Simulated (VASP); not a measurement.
## TaN: single point with PBEsol

Crystal: TaN.

```
Ta N
1.0
    -0.10937    2.18744    2.27494
     2.07807    0.00000    2.16557
     2.18744    2.18744   -0.10937
Ta N
1 1
Cartesian
  2.0781 2.1874 2.1656
  0.0000 0.0000 0.0000
```

This cell differs from its parent crystal: engineering shear strain xz -0.1000, normal strain along z +0.0400.

```yaml
Program: VASP 6.6.1
Task: single point
Functional: PBEsol
Potentials_or_basis: VASP PAW PBE potentials, release 64 (Ta_pv, N)
Cutoff: 520 eV
k_mesh: 18 × 18 × 18
Occupations: gaussian, width 0.15 eV
Spin: no spin polarisation
Dipole_correction: no
Further_INCAR_settings: ALGO = Normal; EDIFF = 1e-06; NBANDS = 15
```

```yaml
Pressure: -9.6 GPa
Band_gap_on_the_k_mesh: zero (bands 8 and 9 overlap by 3.79 eV)
```

Stress tensor (GPa, compression positive):
```
 -2.47   0.00   4.71
  0.00  -5.97   0.00
  4.71   0.00 -20.37
```

Levels at points of the mesh, in eV from the Fermi level:
| k point | band 5 | band 6 | band 7 | band 8 | band 9 | band 10 | band 11 | band 12 |
| --- | --- | --- | --- | --- | --- | --- | --- | --- |
| (0.00, 0.00, 0.00) | -3.89 | -3.61 | -3.31 | -2.80 | -2.16 | -1.23 | -0.18 | 0.45 |
| (0.50, 0.00, 0.00) | -10.18 | -7.38 | -6.63 | 0.49 | 2.23 | 2.45 | 4.06 | 6.40 |
| (0.00, 0.50, 0.00) | -10.07 | -7.90 | -7.28 | 1.51 | 1.85 | 3.35 | 3.68 | 7.16 |
| (0.50, 0.50, 0.00) | -6.75 | -5.22 | -4.34 | -4.32 | 1.87 | 3.39 | 3.40 | 4.15 |
| (0.50, 0.00, 0.50) | -6.37 | -5.30 | -4.90 | -4.05 | 2.11 | 3.28 | 3.80 | 4.58 |
| (0.00, 0.50, 0.50) | -6.38 | -5.28 | -4.57 | -4.45 | 1.58 | 3.39 | 3.70 | 4.48 |

Run time: 6.8 min on 1 thread of AMD EPYC 7R43 64-Core Processor (Zen 3), on a shared host, peak memory 0.54 GiB.

Caveat: the cell differs from its parent crystal (engineering shear strain xz -0.1000, normal strain along z +0.0400); the stress differs along the axes, from -20 to -2 GPa; the PAW data sets were made with another functional, which shifts forces and pressure a little; spin-orbit coupling is left out, which moves the levels of the heavy elements.
